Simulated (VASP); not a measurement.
Input of a VASP 6.6.1 run:

File INCAR:

```
SYSTEM = MnO
PREC = Accurate
ENCUT = 600
EDIFF = 1E-6
ISMEAR = -1
SIGMA = 0.1
LREAL = .FALSE.
LASPH = .TRUE.
NELM = 200
ALGO = Normal
ISIF = 2
LWAVE = .FALSE.
LCHARG = .FALSE.
ISPIN = 2
MAGMOM = 2.8 0
LORBIT = 11
LMAXMIX = 4
GGA = CA
NBANDS = 20
GGA_COMPAT = .FALSE.
```

The input KPOINTS:

```
regular mesh
0
G
  9 9 9
  0 0 0
```

The input POSCAR:

```
MnO
1.0
    0.0000000000      2.1929557765      2.1929557765
    2.1929557765      0.0000000000      2.1929557765
    2.1929557765      2.1929557765      0.0000000000
Mn O
1 1
Direct
    0.0000000000      0.0000000000      0.0000000000
    0.5000000000      0.5000000000      0.5000000000
```

Potentials or basis: VASP PAW LDA potentials, release 64 (Mn_pv, O).

The run is started by

```bash
$ cat potpaw_LDA.64/Mn_pv/POTCAR potpaw_LDA.64/O/POTCAR > POTCAR
$ mpirun -np 1 vasp_std > vasp.out
```

(1) What does it give for the net moment?

(2) Estimate the pressure.

(3) What does it give for the site moments?

Answers

(1) 4.38 μB per cell.

(2) -14.6 GPa.

(3) Mn +4.00; O +0.17 μB.

Caveat: the cell stands under tension; a cell with one magnetic atom can't hold antiferromagnetic order, which such compounds often take.

The LDA single point behind this (2 atoms in its input) needed 49 s (wall time) on one MPI rank of Intel Xeon 8481C. The host was shared with other jobs.
